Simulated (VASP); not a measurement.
Input of a VASP 6.6.1 run:

Contents of INCAR:

```
PREC     = Accurate       # precision mode
ENCUT    = 700            # plane-wave cutoff, eV
EDIFF    = 1E-6           # SCF threshold, eV
ISMEAR   = 0              # smearing method
SIGMA    = 0.05           # smearing width, eV
LREAL    = F              # projectors in reciprocal space
LASPH    = T              # aspherical terms in the spheres
NELM     = 120            # most SCF steps
ALGO     = Normal         # electronic algorithm
ISIF     = 2              # what is computed and relaxed
LWAVE    = F              # write WAVECAR
LCHARG   = F              # write CHGCAR
GGA      = PS             # functional
NBANDS   = 22             # bands
GGA_COMPAT= F
```

The input KPOINTS:

```
regular mesh
0
Gamma
  12 12 6
```

File POSCAR:

```
NiO2
1.0
    2.8221285779      0.0000000000      0.0000000000
   -1.4110642890      2.4440350412      0.0000000000
    0.0000000000      0.0000000000      4.8391038725
Ni O
1 2
Direct
    0.0000000000      0.0000000000      0.5000000000
    0.6666666667      0.3333333333      0.6625222406
    0.3333333333      0.6666666667      0.3374777594
```

Potentials or basis: VASP PAW PBE potentials, release 64 (Ni_sv_GW, O).

Run with:

```sh
$ cat potpaw_PBE.64/Ni_sv_GW/POTCAR potpaw_PBE.64/O/POTCAR > POTCAR
$ mpirun -np 1 vasp_std > vasp.out
```

(1) Estimate the band gap on the k mesh.

(2) What does it give for the pressure?

(3) Predict the largest force.

Answers

(1) 0.90 eV (least direct gap 1.39 eV).

(2) 15.6 GPa.

(3) 2.669 eV/Å.

Caveat: the cell stands under pressure; the PAW data sets were made with another functional, which shifts forces and pressure a little; the run has no spin polarisation.

Run time: the PBEsol single point behind this (3 atoms in its input) took 55 s of wall time on one MPI rank of Intel Xeon 6975P-C (Granite Rapids). The host was shared with other jobs.
